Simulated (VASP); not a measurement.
# SnGeH in VASP: single point with PBE+D3(BJ)

Aim: the single point of SnGeH with PBE+D3(BJ).

All numbers are computed with VASP 6.6.1; they aren't measurements. Logs are shortened: lines on timing, memory, paths and dates and some standing lists are left out, and cuts for length are marked.

**1. The cell of the first run**

The cell holds a slab with vacuum, 3 atoms: a = 4.338 Å, b = 4.338 Å, c = 18.177 Å, α = 90.00°, β = 90.00°, γ = 120.00°.

**2. Single point, PBE+D3(BJ), collinear spin**

File INCAR:

```
SYSTEM = SnGeH
ALGO     = Normal         ! electronic algorithm
DIPOL    = 0.5 0.5 0.294
EDIFF    = 1E-6           ! SCF threshold, eV
ENCUT    = 410            ! plane-wave cutoff, eV
GGA      = PE             ! functional
GGA_COMPAT= .False.      
IDIPOL   = 3            
ISIF     = 2              ! what is computed and relaxed
ISMEAR   = 0              ! smearing method
ISPIN    = 2              ! spin polarisation
IVDW     = 12             ! dispersion correction
LASPH    = .True.         ! aspherical terms in the spheres
LCHARG   = .True.         ! write CHGCAR
LDIPOL   = .True.       
LELF     = .True.         ! ELF
LORBIT   = 11             ! projections on sites
LREAL    = .False.        ! projectors in reciprocal space
LVACPOTAV= .True.       
LVHAR    = .True.       
LWAVE    = .False.        ! write WAVECAR
MAGMOM   = 0 0 1          ! initial moments
NBANDS   = 26             ! bands
NELM     = 200            ! most SCF steps
NELMDL   = -8           
PREC     = Accurate       ! precision mode
SIGMA    = 0.05           ! smearing width, eV
```

File KPOINTS:

```
k-points
0
Gamma
  6 6 1
  0 0 0
```

File POSCAR:

```
SnGeH
1.0
    4.3384064002      0.0000000000      0.0000000000
   -2.1692032001      3.7571701546      0.0000000000
    0.0000000000      0.0000000000     18.1770937328
Ge Sn H
1 1 1
Direct
    0.3333333333      0.6666666667      0.2628084447
    0.6666666667      0.3333333333      0.2200571807
    0.3333333333      1.1111111111      0.4003441826
```

Potentials or basis: VASP PAW PBE potentials, release 64 (Ge_d, Sn_d, H).

The run is started by

```
cat potpaw_PBE.64/Ge_d/POTCAR potpaw_PBE.64/Sn_d/POTCAR potpaw_PBE.64/H/POTCAR > POTCAR
mpirun -np 1 vasp_std > vasp.out
```

OUTCAR:

```text
SYSTEM = SnGeH
   EDIFF = 1E-6
   ENCUT = 410
   GGA = PE
   ISIF = 2
   ISMEAR = 0
   ISPIN = 2
   IVDW = 12
   LASPH = .True.
   LORBIT = 11
   LREAL = .False.
   NELM = 200
   NELMDL = -8
   PREC = Accurate
 IVDW          = 12

 ion  position               nearest neighbor table
   1  0.333  0.667  0.263-   2 2.62   2 2.62   2 2.62
   2  0.667  0.333  0.220-   1 2.62   1 2.62   1 2.62
   3  0.333  0.111  0.400-

  LATTYP: Found a hexagonal cell.
 ALAT       =     4.3384064002
 C/A-ratio  =     4.1898088966

  Lattice vectors:

 A1 = (   4.3384064002,   0.0000000000,   0.0000000000)
 A2 = (  -2.1692032001,   3.7571701546,   0.0000000000)
 A3 = (   0.0000000000,   0.0000000000,  18.1770937328)

Analysis of symmetry for initial positions (statically):
=====================================================================
 Subroutine PRICEL returns:
 Original cell was already a primitive cell.

 Routine SETGRP: Setting up the symmetry group for a
 hexagonal supercell.

 Subroutine GETGRP returns: Found  1 space group operations
 (whereof  1 operations were pure point group operations)
 out of a pool of 24 trial point group operations.

The static configuration has the point symmetry C_1 .

Analysis of symmetry for dynamics (positions and initial velocities):
=====================================================================
 Subroutine PRICEL returns:
 Original cell was already a primitive cell.

 Routine SETGRP: Setting up the symmetry group for a
 hexagonal supercell.

 Subroutine GETGRP returns: Found  1 space group operations
 (whereof  1 operations were pure point group operations)
 out of a pool of 24 trial point group operations.

The dynamic configuration has the point symmetry C_1 .

Analysis of structural, dynamic, and magnetic symmetry:
=====================================================================
 Subroutine PRICEL returns:
 Original cell was already a primitive cell.

 Routine SETGRP: Setting up the symmetry group for a
 hexagonal supercell.

 Subroutine GETGRP returns: Found  1 space group operations
 (whereof  1 operations were pure point group operations)
 out of a pool of 24 trial point group operations.

The overall configuration has the point symmetry C_1 .

 Subroutine INISYM returns: Found  1 space group operations
 (whereof  1 operations are pure point group operations),
 and found     1 'primitive' translations

----------------------------------------------------------------------------------------

                                     Primitive cell

  volume of cell :     296.2890

  direct lattice vectors                    reciprocal lattice vectors
     4.338406400  0.000000000  0.000000000     0.230499383  0.133078881  0.000000000
    -2.169203200  3.757170155  0.000000000     0.000000000  0.266157762  0.000000000
     0.000000000  0.000000000 18.177093733     0.000000000  0.000000000  0.055014295

  length of vectors
     4.338406400  4.338406400 18.177093733     0.266157762  0.266157762  0.055014295

  position of ions in fractional coordinates (direct lattice)
     0.333333333  0.666666667  0.262808445
     0.666666667  0.333333333  0.220057181
     0.333333333  0.111111111  0.400344183

  ion indices of the primitive-cell ions
   primitive index   ion index
                 1           1
                 2           2
                 3           3

----------------------------------------------------------------------------------------

 KPOINTS: k-points

Automatic generation of k-mesh.
 Grid dimensions read from file:
 generate k-points for:    6    6    1

 Generating k-lattice:

  Cartesian coordinates                     Fractional coordinates (reciprocal lattice)
     0.038416564  0.022179814  0.000000000     0.166666667  0.000000000  0.000000000
     0.000000000  0.044359627  0.000000000     0.000000000  0.166666667  0.000000000
     0.000000000  0.000000000  0.055014295     0.000000000  0.000000000  1.000000000

  Length of vectors
     0.044359627  0.044359627  0.055014295

  Shift w.r.t. Gamma in fractional coordinates (k-lattice)
     0.000000000  0.000000000  0.000000000

 Subroutine IBZKPT returns following result:
 ===========================================

 Found     20 irreducible k-points:

 Following reciprocal coordinates:
            Coordinates               Weight
  0.000000  0.000000  0.000000      1.000000
  0.166667  0.000000  0.000000      2.000000
  0.000000  0.166667  0.000000      2.000000
 -0.166667  0.166667  0.000000      2.000000
  0.333333  0.000000  0.000000      2.000000
  0.000000  0.333333  0.000000      2.000000
[... 12 lines left out ...]
  0.500000 -0.166667  0.000000      2.000000
  0.333333  0.333333  0.000000      2.000000
   k-points           NKPTS =     20   k-points in BZ     NKDIM =     20   number of bands    NBANDS=     26
   number of dos      NEDOS =    301   number of ions     NIONS =      3
   total plane-waves  NPLWV = 108000
   dimension x,y,z NGX =    30 NGY =   30 NGZ =  120
   dimension x,y,z NGXF=    60 NGYF=   60 NGZF=  240
   ions per type =               1   1   1
   NGX,Y,Z   is equivalent  to a cutoff of  11.50, 11.50, 10.98 a.u.
   NGXF,Y,Z  is equivalent  to a cutoff of  22.99, 22.99, 21.95 a.u.
 SYSTEM =  SnGeH
   PREC   = accura    normal or accurate (medium, high low for compatibility)
   ISTART =      0    job   : 0-new  1-cont  2-samecut
   ICHARG =      2    charge: 1-file 2-atom 10-const
   ISPIN  =      2    spin polarized calculation?
   LNONCOLLINEAR =      F non collinear calculations
   LSORBIT =      F    spin-orbit coupling
   LASPH  =      T    aspherical Exc in radial PAW
   ENCUT  =  410.0 eV  30.13 Ry    5.49 a.u.   7.16  7.16 30.01*2*pi/ulx,y,z
   NELM   =    200;   NELMIN=  2; NELMDL= -8     # of ELM steps
   EDIFF  = 0.1E-05   stopping-criterion for ELM
   LREAL  =      F    real-space projection
   EDIFFG = 0.1E-04   stopping-criterion for IOM
   NSW    =      0    number of steps for IOM
   IBRION =     -1    ionic relax: 0-MD 1-quasi-New 2-CG
   NFREE  =      0    steps in history (QN), initial steepest desc. (CG)
   ISIF   =      2    stress and relaxation
   ISYM   =      2    0-nonsym 1-usesym 2-fastsym
   POTIM  = 0.5000    time-step for ionic-motion
   TEBEG  =    0.0;   TEEND  =   0.0 temperature during run
   PSTRESS=    0.0 pullay stress
   NELECT =      29.0000    total number of electrons
   NUPDOWN=      -1.0000    fix difference up-down
   EMIN   =  10.00;   EMAX   =-10.00  energy-range for DOS
   EFERMI =   0.00;   METHOD = LEGACY
   ISMEAR =     0;   SIGMA  =   0.05  broadening in eV -4-tet -1-fermi 0-gaus
   EFERMI_NEDOS =   21; number of points for ismear=-14 and -15
   IALGO  =     38    algorithm
   IMIX   =      4    mixing-type and parameters
     AMIX     =   0.40;   BMIX     =  1.00
     AMIX_MAG =   1.60;   BMIX_MAG =  1.00
  volume/ion in A,a.u.               =      98.76       666.49
  Fermi-wavevector in a.u.,A,eV,Ry     =   0.754459  1.425721  7.744550  0.569208
  Thomas-Fermi vector in A             =   1.852131
   LORBIT       =     11    0 simple, 1 ext, 2 COOP (PROOUT), +10 PAW based schemes
   GGA     = PE    functional components
   LHFCALC =     F    Hartree Fock is set to
   AEXX    =    0.0000 exact exchange contribution
   IVDW    =    12    specifies the selected vdW correction
   LEPSILON=     F    determine dielectric tensor
   LRPA    =     F    only Hartree local field effects (RPA)
 spin polarized calculation
 Gauss-broadening in eV      SIGMA  =   0.05
  energy-cutoff  :      410.00
  volume of cell :      296.29
 maximum number of plane-waves:      5608
 NGX is ok and might be reduce to    30
   NGX = 15   NGY = 15   NGZ = 61

 dipolmoment           0.000000      0.000000     -0.009431 electrons x Angstroem

 number of electron      28.9999999 magnetization       1.0001361

 dipolmoment           0.000000      0.000000      0.003810 electrons x Angstroem

 Free energy of the ion-electron system (eV)
  ---------------------------------------------------
  ext. energy  EPLUGINS =         0.00000000
  ---------------------------------------------------
  free energy    TOTEN  =        -8.38632175 eV

  energy without entropy =       -8.38629281  energy(sigma->0) =       -8.38630728

 E-fermi :  -2.3883     XC(G=0):  -2.6185

 val. band max:       -2.4883211679   @ k =   0.3333   0.3333   0.0000
 cond. band min:      -2.2884306677   @ k =   0.3333   0.3333   0.0000
 fundamental gap:      0.1998905002
 Fermi energy:        -2.3883465317

 spin component 1

 k-point     1 :       0.0000    0.0000    0.0000
  band No.  band energies     occupation
      1     -26.6257      1.00000
      2     -26.6109      1.00000
      3     -26.6102      1.00000
      4     -26.5672      1.00000
      5     -26.5662      1.00000
      6     -23.6833      1.00000
[... 18 lines left out ...]
     25       5.1564      0.00000
     26       6.0429      0.00000

 k-point     2 :       0.1667    0.0000    0.0000
  band No.  band energies     occupation
      1     -26.6261      1.00000
      2     -26.6108      1.00000
      3     -26.6102      1.00000
      4     -26.5671      1.00000
      5     -26.5661      1.00000
      6     -23.6797      1.00000
[... 18 lines left out ...]
     25       5.6898      0.00000
[... 492 lines left out ...]
     25       5.1464      0.00000
     26       5.4531      0.00000

 k-point    20 :       0.3333    0.3333    0.0000
  band No.  band energies     occupation
      1     -26.6272      1.00000
      2     -26.6109      1.00000
      3     -26.6097      1.00000
      4     -26.5705      1.00000
      5     -26.5627      1.00000
      6     -23.6648      1.00000
[... 18 lines left out ...]
     25       4.9824      0.00000
     26       5.1778      0.00000
 Fermi energy:        -2.3883465317

 spin component 2

 k-point     1 :       0.0000    0.0000    0.0000
  band No.  band energies     occupation
      1     -26.6265      1.00000
      2     -26.6112      1.00000
      3     -26.6096      1.00000
      4     -26.5645      1.00000
      5     -26.5626      1.00000
      6     -23.6784      1.00000
[... 18 lines left out ...]
     25       6.4202      0.00000
     26       6.6207      0.00000

 k-point     2 :       0.1667    0.0000    0.0000
  band No.  band energies     occupation
      1     -26.6268      1.00000
      2     -26.6112      1.00000
      3     -26.6095      1.00000
      4     -26.5645      1.00000
      5     -26.5625      1.00000
      6     -23.6748      1.00000
[... 18 lines left out ...]
     25       6.0548      0.00000
[... 492 lines left out ...]
     25       5.7511      0.00000
     26       5.8502      0.00000

 k-point    20 :       0.3333    0.3333    0.0000
  band No.  band energies     occupation
      1     -26.6280      1.00000
      2     -26.6111      1.00000
      3     -26.6090      1.00000
      4     -26.5676      1.00000
      5     -26.5594      1.00000
      6     -23.6599      1.00000
[... 18 lines left out ...]
     25       5.4974      0.00000
     26       5.5372      0.00000

------------------------ aborting loop because EDIFF is reached ----------------------------------------

 Edisp (eV)   -0.36966

 E8    (eV) :    -0.1737

  FORCE on cell =-STRESS in cart. coord.  units (eV):
  Direction    XX          YY          ZZ          XY          YZ          ZX
  --------------------------------------------------------------------------------------
  -------------------------------------------------------------------------------------
  Total      -0.32848    -0.20837    -0.13716    -0.06513    -0.04517    -0.10853
  in kB      -1.77627    -1.12678    -0.74167    -0.35219    -0.24426    -0.58686
  external pressure =       -1.21 kB  Pullay stress =        0.00 kB

 VOLUME and BASIS-vectors are now :
 -----------------------------------------------------------------------------
  energy-cutoff  :      410.00
  volume of cell :      296.29
      direct lattice vectors                 reciprocal lattice vectors
     4.338406400  0.000000000  0.000000000     0.230499383  0.133078881  0.000000000
    -2.169203200  3.757170155  0.000000000     0.000000000  0.266157762  0.000000000
     0.000000000  0.000000000 18.177093733     0.000000000  0.000000000  0.055014295

 POSITION                                       TOTAL-FORCE (eV/Angst)
 -----------------------------------------------------------------------------------
     -0.00000      2.50478      4.77709         0.001038     -0.030687      0.012730
      2.16920      1.25239      4.00000         0.024811      0.038552     -0.041328
      1.20511      0.41746      7.27709        -0.025849     -0.007864      0.028598
 -----------------------------------------------------------------------------------
    total drift:                                0.014563     -0.004797     -0.071743

  FREE ENERGIE OF THE ION-ELECTRON SYSTEM (eV)
  ---------------------------------------------------
  free  energy   TOTEN  =        -8.7559807120 eV

  energy  without entropy=       -8.7559517747  energy(sigma->0) =       -8.75596624

 vacuum level on the upper side and lower side of the slab         1.880         1.841

 total charge

# of ion       s       p       d       tot
------------------------------------------
    1        1.197   1.106   9.988  12.291
    2        1.205   1.105   9.971  12.281
    3        0.379   0.000   0.000   0.379
--------------------------------------------------
tot          2.781   2.211  19.959  24.951

 magnetization (x)

# of ion       s       p       d       tot
------------------------------------------
    1        0.006  -0.004   0.001   0.003
    2        0.003   0.016   0.000   0.019
    3        0.379   0.000   0.000   0.379
--------------------------------------------------
tot          0.387   0.012   0.001   0.401
```

It took 26 min on 1 thread of Oxide Virtual Turin-like, shared host; peak memory 0.48 GiB.

Results:

* Free energy: -8.7560 eV
* Largest force: 0.062 eV/Å
* Band gap on the k mesh: 0.20 eV
* Net moment: 1.00 μB per cell
* Site moments: Ge +0.00; Sn +0.02; H +0.38 μB
* Valence electrons inside the program's atomic spheres: Ge 12.29; Sn 12.28; H 0.38
* Dispersion energy per atom: -0.123 eV

Forces in eV/Å, atoms in the order of the input:
```
Ge   0.001 -0.031  0.013
Sn   0.025  0.039 -0.041
H   -0.026 -0.008  0.029
```

Levels at points of the mesh, in eV from the valence-band top:
Spin up:
```csv
k point,band 11,band 12,band 13,band 14,band 15,band 16,band 17,band 18,band 19,band 20
"(0.00, 0.00, 0.00)",-10.13,-4.01,-2.70,-0.16,-0.16,0.64,2.60,3.72,3.75,4.00
"(0.50, 0.00, 0.00)",-8.41,-6.50,-3.36,-1.55,-0.82,0.77,1.89,4.59,5.39,6.14
"(0.00, 0.50, 0.00)",-8.39,-6.53,-3.31,-1.53,-0.97,0.88,1.72,4.78,5.70,6.15
"(0.50, 0.50, 0.00)",-8.40,-6.52,-3.36,-1.53,-0.85,0.76,1.71,4.93,5.60,6.15
```
Spin down:
```
           k point  band 12  band 13  band 14  band 15  band 16  band 17
(0.00, 0.00, 0.00)    -3.24    -0.16    -0.14     0.44     2.23     3.76
(0.50, 0.00, 0.00)    -6.49    -1.54    -0.99     0.73     1.70     4.97
(0.00, 0.50, 0.00)    -6.50    -1.54    -0.97     0.68     1.73     4.99
(0.50, 0.50, 0.00)    -6.49    -1.54    -1.00     0.71     1.73     5.00
```

Caveat: spin-orbit coupling is left out, which moves the levels of the heavy elements.
